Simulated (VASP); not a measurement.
Here is a VASP 6.6.1 calculation.

The input INCAR:

```
SYSTEM = Si
PREC = Accurate ; ENCUT = 600
EDIFF = 1E-6 ; ISMEAR = 0
SIGMA = 0.1 ; LREAL = .FALSE.
LASPH = .TRUE. ; NELM = 60
ALGO = Normal ; ISIF = 3
LWAVE = .FALSE. ; LCHARG = .FALSE.
GGA = PE ; IBRION = 2
NSW = 100 ; EDIFFG = -0.01
```

Contents of KPOINTS:

```
Automatic mesh
0
G
  10 10 6
  0 0 0
```

The input POSCAR:

```
Si
1.0
    3.8852203283      0.0000000000      0.0000000000
    0.0000000000      3.9993999525      0.0000000000
    0.0000000000      0.0000000000      6.9678001804
Si
6
Direct
    0.0000000000      0.5000000000      0.2500000000
    0.0000000000      0.5000000000      0.7500000000
    0.2500706052      0.8242857646      0.5000000000
    0.7499293948      0.1757142354      0.5000000000
    0.7499293948      0.8242857646      0.0000000000
    0.2500706052      0.1757142354      0.0000000000
```

Potentials or basis: VASP PAW PBE potentials, release 64 (Si).

Command:

```console
$ cat potpaw_PBE.64/Si/POTCAR > POTCAR
$ mpirun -np 1 vasp_std > vasp.out
```

Question: Estimate the relaxed volume.

Answer: 18.10 Å³/atom.

Question: What does it give for the relaxed cell?

Answer: a = 3.869 Å, b = 4.041 Å, c = 6.946 Å, α = 90.00°, β = 90.00°, γ = 90.00°.

Question: Estimate the band gap on the k mesh.

Answer: Zero (bands 12 and 13 overlap by 0.29 eV).

Question: What does it give for the space group after relaxing (to 0.1 Å)?

Answer: Pccm (No. 49).

The path:
```tsv
step	energy change (eV)	largest force (eV/Å)	pressure (GPa)	volume (Å³)
1	0.0000	0.0614	0.10	108.27
2	-0.0053	0.0435	0.05	108.45
3	-0.0061	0.0394	0.03	108.54
4	-0.0063	0.0095	-0.02	108.62
5	-0.0063	0.0106	-0.01	108.61
6	-0.0063	0.0015	0.02	108.60
```

Caveat: semilocal functionals underestimate gaps, and a narrow one can read as zero.

The PBE cell relaxation behind this (6 atoms in its input) needed 5.6 min (wall time) on one MPI rank of AMD EPYC 9R45 (Zen 5). The host was shared, so the time is rough.
